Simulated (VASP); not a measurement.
Input of a VASP 6.6.1 run:

File INCAR:

```
ALGO = Normal
EDIFF = 1E-6
ENCUT = 600
GGA_COMPAT = False
ISIF = 2
ISMEAR = 0
LASPH = True
LCHARG = False
LREAL = False
LWAVE = False
NBANDS = 26
NELM = 120
PREC = Accurate
SIGMA = 0.01
```

File KPOINTS:

```
k-points
0
Gamma
  6 6 4
```

The input POSCAR:

```
ZnO
1.0
    3.2353408598      0.0000000000      0.0000000000
   -1.6176704299      2.8018873745      0.0000000000
    0.0000000000      0.0000000000      5.2109518167
Zn O
2 2
Direct
    0.3333333333      0.6666666667     -0.0023477537
    0.6666666667      0.3333333333      0.4976522463
    0.3333333333      0.6666666667      0.3773477537
    0.6666666667      0.3333333333      0.8773477537
```

Potentials or basis: VASP PAW LDA potentials, release 64 (Zn, O).

The run is started by

```bash
$ cat potpaw_LDA.64/Zn/POTCAR potpaw_LDA.64/O/POTCAR > POTCAR
$ mpirun -np 1 vasp_std > vasp.out
```

Estimate the pressure.

-5.3 GPa.

What does it give for the band gap on the k mesh?

0.75 eV.

Predict the largest force.

0.010 eV/Å.

Forces on the atoms (eV/Å):
```
Zn   0.000  0.000  0.010
Zn   0.000  0.000  0.010
O    0.000  0.000 -0.010
O    0.000  0.000 -0.010
```

Caveat: the cell stands under tension; semilocal functionals underestimate gaps, and a narrow one can read as zero.

Timing: the LDA single point behind this (4 atoms in its input) took 63 s of wall time on one MPI rank of Intel Xeon (Emerald Rapids). The host was shared with other jobs.
